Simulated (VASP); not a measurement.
Here is a VASP 6.6.1 calculation.

Contents of INCAR:

```
  ALGO = Normal
  EDIFF = 1E-6
  ENCUT = 700
  GGA_COMPAT = False
  ISIF = 2
  ISMEAR = 0
  LASPH = True
  LCHARG = True
  LELF = True
  LREAL = False
  LVHAR = True
  LWAVE = False
  NBANDS = 22
  NELM = 120
  PREC = Accurate
  SIGMA = 0.05
```

Contents of KPOINTS:

```
k-points
0
Gamma
  12 12 6
```

POSCAR

```
NiO2
1.0
    2.6872726493      0.0000000000      0.0000000000
   -1.3436363247      2.3272463812      0.0000000000
    0.0000000000      0.0000000000      4.4458238710
Ni O
1 2
Direct
    0.0000000000      0.0000000000      0.5000000000
    0.6666666667      0.3333333333      0.6829609091
    0.3333333333      0.6666666667      0.3170390909
```

Potentials or basis: VASP PAW LDA potentials, release 64 (Ni_sv_GW, O).

Launch:

```sh
$ cat potpaw_LDA.64/Ni_sv_GW/POTCAR potpaw_LDA.64/O/POTCAR > POTCAR
$ mpirun -np 1 vasp_std > vasp.out
```

(1) What does it give for the band gap on the k mesh?

(2) Estimate the largest force.

## Answers

(1) 1.02 eV (least direct gap 1.59 eV).

(2) 3.721 eV/Å.

Caveat: the run has no spin polarisation; forces of over 1 eV/Å act on the atoms, so gaps and moduli don't describe the material at rest.

The LDA single point behind this (3 atoms in its input) took 2.1 min of wall time on one MPI rank of Intel Xeon Platinum 8375C (Ice Lake). The host was shared with other jobs.
